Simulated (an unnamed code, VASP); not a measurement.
## SiO2: VASP beside the unnamed code

```
Si O
1.0
     5.08316    0.00000    0.00000
     0.00000    5.08316    0.00000
     0.00000    0.00000    7.10043
Si O
4 8
Direct
  0.29391 0.29391 0.00000
  0.20609 0.79391 0.25000
  0.70609 0.70609 0.50000
  0.79391 0.20609 0.75000
  0.24119 0.09354 0.17424
  0.40646 0.74119 0.42424
  0.75881 0.90646 0.67424
  0.59354 0.25881 0.92424
  0.74119 0.40646 0.57576
  0.90646 0.75881 0.32576
  0.25881 0.59354 0.07576
  0.09354 0.24119 0.82576
```

Alike in both runs: functional PBE; k mesh 6 × 6 × 4; occupations gaussian, width 0.02 eV; no spin polarisation.

The unnamed code relaxed the structure, and its values are those at the end. VASP's run is a single point on that final structure, the one shown.

```csv
,VASP,unnamed code
version,VASP 6.6.1,unnamed code
potentials or method,"VASP PAW PBE potentials, release 64 (Si, O)","scalar-relativistic, plane waves, PAW"
plane-wave cutoff (eV),600,420
valence electrons in the cell,64,64
```

The unnamed code gave:

```
gap on the k mesh at the Fermi level (eV) : 5.51
least direct gap on the mesh (eV)         : 5.51
pressure (GPa)                            : 0.0
rms of the force components (eV/Å)        : 0.001
```

Task: Estimate VASP's values.

Result: gap on the k mesh at the Fermi level (eV): 5.51; least direct gap on the mesh (eV): 5.51; pressure (GPa): -0.1; rms of the force components (eV/Å): 0.009.

Time and hardware:

|  | VASP | unnamed code |
| --- | --- | --- |
| wall time | not given | 47 s |
| run on | 1 core | 2 threads |
| processor | virtual AMD Turin | Intel Xeon at 2.5 GHz (Skylake/Cascade Lake) |
| launch command | `mpirun -np 1 vasp_std > vasp.out` | `dft run input.yaml --threads 2 --pin off --max-ram 5120MiB --backend cpu --events-out ev --progress --plain --runs-dir out` |

Each time is that of a single run on a host shared with other jobs, which can slow it. The unnamed code's time covers its whole relaxation, of 2 steps. The unnamed code was a development build.
